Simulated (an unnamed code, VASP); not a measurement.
IrS in VASP and in the unnamed code

INCAR

```
SYSTEM = IrS
ALGO     = Normal         ! electronic algorithm
EDIFF    = 1E-6           ! SCF threshold, eV
ENCUT    = 500            ! plane-wave cutoff, eV
GGA      = PE             ! functional
GGA_COMPAT= .FALSE.      
ISIF     = 2              ! what is computed and relaxed
ISMEAR   = -1             ! smearing method
LASPH    = .TRUE.         ! aspherical terms in the spheres
LCHARG   = .TRUE.         ! write CHGCAR
LELF     = .TRUE.         ! ELF
LREAL    = .FALSE.        ! projectors in reciprocal space
LVHAR    = .TRUE.       
LWAVE    = .FALSE.        ! write WAVECAR
NBANDS   = 14             ! bands
NELM     = 120            ! most SCF steps
PREC     = Accurate       ! precision mode
SIGMA    = 0.05           ! smearing width, eV
```

The input KPOINTS:

```
k-points
0
G
  9 9 6
  0 0 0
```

POSCAR

```
IrS
1.0
    3.4184603211      0.0000000000      0.0000000000
   -1.7092301557      2.9604734775      0.0000000000
    0.0000000000      0.0000000000      4.2569749805
Ir S
1 1
Direct
    0.0000000000      0.0000000000      0.5000000000
    0.6666666700      0.3333333300      0.0000000000
```

File input.yaml:

```yaml
crystal:
  lattice:
    - [3.4184603211, 0.0, 0.0]
    - [-1.7092301557, 2.9604734775, 0.0]
    - [0.0, 0.0, 4.2569749805]
  atoms:
    - { symbol: Ir, position: [0.0, 0.0, 0.5] }
    - { symbol: S, position: [0.66666667, 0.33333333, 0.0] }
kpoints:
  mp_grid: { grid: [9, 9, 6] }
scf:
  occupations: { method: fermi_dirac, width: 0.05 }
hamiltonian:
  xc: pbe
  pseudopotentials: { kind: all_electron, lapw: { basis_error: 0.0005 } }
output:
  forces: true
  stress: true
  eigenvalues: true
```

Change from the starting cell: volume scaled by 0.94.

Alike in both runs: task single point; functional PBE; k mesh 9 × 9 × 6; occupations fermi-dirac, width 0.05 eV; no spin polarisation.

```csv
,VASP,unnamed code
version,VASP 6.6.1,unnamed code
potentials or method,"VASP PAW PBE potentials, release 64 (Ir, S), cutoff 500 eV","all-electron LAPW, scalar-relativistic"
```

|  | VASP | unnamed code | unnamed code less VASP |
| --- | --- | --- | --- |
| gap on the k mesh at the Fermi level (eV) | none | none | - |
| pressure (GPa) | -27.8 | -27.8 | +0.01 |
| traceless stress, the component that is largest in VASP (GPa) | -6.84 | -6.76 | +0.074 |

A gap of «none» marks a metal or a gap that the smearing closes. The unnamed code ran all-electron here, and VASP with PAW potentials.

Spin-orbit coupling is off throughout.

Cost of the runs:

- unnamed code: 17 s of wall time on 1 thread of an Arm Neoverse V2, started by `dft run input.yaml --threads 1 --pin off --max-ram 3072MiB --backend cpu --events-out ev --progress --plain --runs-dir out`.

Each time is that of a single run on a host shared with other jobs, which can slow it. A time includes anything else that the run computed. The unnamed code was a development build. These times show the scale of the cost.
